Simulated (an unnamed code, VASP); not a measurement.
Two plane-wave programs on AlCu5

File INCAR:

```
SYSTEM = AlCu5
ALGO     = Normal         ! electronic algorithm
EDIFF    = 1E-6           ! SCF threshold, eV
EDIFFG   = -0.04          ! ionic threshold
ENCUT    = 600            ! plane-wave cutoff, eV
GGA      = PE             ! functional
IBRION   = 2              ! ionic algorithm
ISIF     = 3              ! what is computed and relaxed
ISMEAR   = 0              ! smearing method
LASPH    = .TRUE.         ! aspherical terms in the spheres
LCHARG   = .FALSE.        ! write CHGCAR
LREAL    = .FALSE.        ! projectors in reciprocal space
LWAVE    = .FALSE.        ! write WAVECAR
NELM     = 100            ! most SCF steps
NSW      = 90             ! ionic steps
PREC     = Accurate       ! precision mode
SIGMA    = 0.1            ! smearing width, eV
```

File KPOINTS:

```
k-points
0
G
  6 6 4
  0 0 0
```

Contents of POSCAR:

```
AlCu5
1.0
    3.8536480900      0.0000000000      0.0000000000
   -1.9268240400      3.3373571400      0.0000000000
    0.0000000000      0.0000000000      4.6941135400
Al Cu
1 5
Direct
    0.0000000000      0.0000000000      0.0000000000
    0.5000000000      0.0000000000      0.5000000000
    0.0000000000      0.5000000000      0.5000000000
    0.5000000000      0.5000000000      0.5000000000
    0.3333333300      0.6666666700      0.5000000000
    0.6666666700      0.3333333300      0.5000000000
```

Input for the unnamed code:

```yaml
crystal:
  lattice:
    - [3.85364809, 0.0, 0.0]
    - [-1.92682404, 3.33735714, 0.0]
    - [0.0, 0.0, 4.69411354]
  atoms:
    - { symbol: Al, position: [0.0, 0.0, 0.0] }
    - { symbol: Cu, position: [0.5, 0.0, 0.5] }
    - { symbol: Cu, position: [0.0, 0.5, 0.5] }
    - { symbol: Cu, position: [0.5, 0.5, 0.5] }
    - { symbol: Cu, position: [0.33333333, 0.66666667, 0.5] }
    - { symbol: Cu, position: [0.66666667, 0.33333333, 0.5] }
basis:
  ecutwfc: 420
kpoints:
  mp_grid: { grid: [6, 6, 4] }
hamiltonian:
  xc: pbe
scf:
  occupations: { method: gaussian, width: 0.1 }
  lower_state_search: "off"
output:
  forces: true
  stress: true
  eigenvalues: true
relax:
  adjacent_minimum: "off"
  f_tol: 0.04
  max_steps: 70
  cell: { stress_tol: 0.4 }
```

Alike in both runs: task relaxation of cell and atoms; functional PBE; k mesh 6 × 6 × 4; occupations gaussian, width 0.1 eV; no spin polarisation.

|  | VASP | unnamed code |
| --- | --- | --- |
| version | VASP 6.6.1 | unnamed code |
| potentials or method | VASP PAW PBE potentials, release 64 (Al, Cu), cutoff 600 eV | scalar-relativistic, plane waves, PAW |
| valence electrons in the cell | 58 | 98 |

|  | VASP | unnamed code | unnamed code less VASP |
| --- | --- | --- | --- |
| gap on the k mesh at the Fermi level, each at its own relaxed structure (eV) | none | none | - |
| relaxed volume (Å³/atom) | 15.54 | 22.01 | +6.474 |
| relaxed cell length with the largest relative difference (Å) | 6.646 | 8.004 | +1.3581 |

A gap of «none» marks a metal or a gap that the smearing closes. One of these differences is far larger than is usual between the two programs; its cause wasn't traced. VASP's potentials hold 58 valence electrons a cell and the unnamed code's 98, so a difference there can come from the potentials and not from the codes.

Noted on VASP's run: the volume moved by over 15 %.

Cost of the runs:

|  | unnamed code | VASP |
| --- | --- | --- |
| wall time | 12 min | not given |
| run on | 1 thread | 1 core |
| processor | Intel Xeon at 2.5 GHz (Skylake/Cascade Lake) | Intel Xeon 6975P-C |
| launch command | `dft run input.yaml --threads 1 --pin off --max-ram 2560MiB --backend cpu --events-out ev --progress --plain --runs-dir out` | `mpirun -np 1 vasp_std > vasp.out` |

Each run was timed once on a shared host, so it is rough. The unnamed code's time covers its whole relaxation, of 39 steps. The unnamed code was a development build.
